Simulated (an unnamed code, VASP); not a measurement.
Au in VASP and in the unnamed code

```
CELL_PARAMETERS angstrom
0.00000 2.02296 2.02296
2.02296 0.00000 2.02296
2.02296 2.02296 0.00000
ATOMIC_POSITIONS crystal
Au 0.00000 0.00000 0.00000
```

Alike in both runs: task single point; functional LDA; k mesh 13 × 13 × 13; no spin polarisation.

```csv
,VASP,unnamed code
version,VASP 6.6.1,unnamed code
potentials or method,"VASP PAW LDA potentials, release 64 (Au), cutoff 520 eV","plane waves (420 eV) with PAW, scalar-relativistic"
occupations,"methfessel-paxton of order 1, width 0.2 eV","cold, width 0.2 eV"
valence electrons in the cell,11,19
```

VASP gave:

| Property | Result |
| --- | --- |
| pressure (GPa) | 0.4 |

Question: Estimate the unnamed code's values.

Answer: Pressure (GPa): -0.1.

LDA's correlation is that of Perdew and Zunger in VASP and of Perdew and Wang (1992) in the unnamed code. VASP's potentials hold 11 valence electrons a cell and the unnamed code's 19, so a difference there can come from the potentials and not from the codes.

Neither program's run includes spin-orbit coupling.

Time and hardware:

- unnamed code: 0.7 s of wall time on 2 threads of an Arm Neoverse V1, started by `dft run input.yaml --threads 2 --pin off --max-ram 5120MiB --backend cpu --events-out ev --progress --plain --runs-dir out`.

Each time is that of a single run on a shared host, so it is rough. A time includes anything else that the run computed. The unnamed code was a development build. These times show the scale of the cost.
